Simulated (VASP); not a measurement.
Runs of VASP 6.6.1 on Fe2O (antifluorite type). The structure is that of space group Fm-3m (No. 225), or close to it. The cells are those of the table. 

```tsv
cell	k mesh	gap on the mesh (eV)	pressure (GPa)
a = 3.487 Å, angles 60.0°, 3 atoms	19 × 19 × 19	none	(a)
a = 3.487 Å, angles 60.0°, 3 atoms	13 × 13 × 13	none	-3.4
a = 3.532 Å, angles 60.0°, 3 atoms	13 × 13 × 13	none	-10.1
a = 3.417 Å, angles 60.0°, 3 atoms	19 × 19 × 19	none	9.6
a = 3.393 Å, angles 60.0°, 3 atoms	19 × 19 × 19	none	15.1
a = 3.464 Å, angles 60.0°, 3 atoms	19 × 19 × 19	none	0.4
a = 3.417 Å, angles 60.0°, 3 atoms	13 × 13 × 13	none	9.6
a = 3.393 Å, angles 60.0°, 3 atoms	13 × 13 × 13	none	15.1
```

Alike in all rows: task single point; level PBE; potentials or basis VASP PAW PBE potentials, release 64 (Fe, O); no spin polarisation; cutoff (eV) 520; smearing fermi-dirac 0.0612256 eV.

Q: Estimate the missing entries.

A: (a) -3.5.

Caveats: the run has no spin polarisation.

A gap of «none» marks levels without a gap at the run's occupations.

Time and hardware: 8 timed runs behind this (PBE single point; inputs of 3 atoms) took 41 s to 2.1 min of wall time each (median 75 s), on one MPI rank of Intel Xeon 6975P-C. Launch command: `mpirun -np 1 vasp_std > vasp.out`. The hosts were shared with other jobs, which can slow a run.
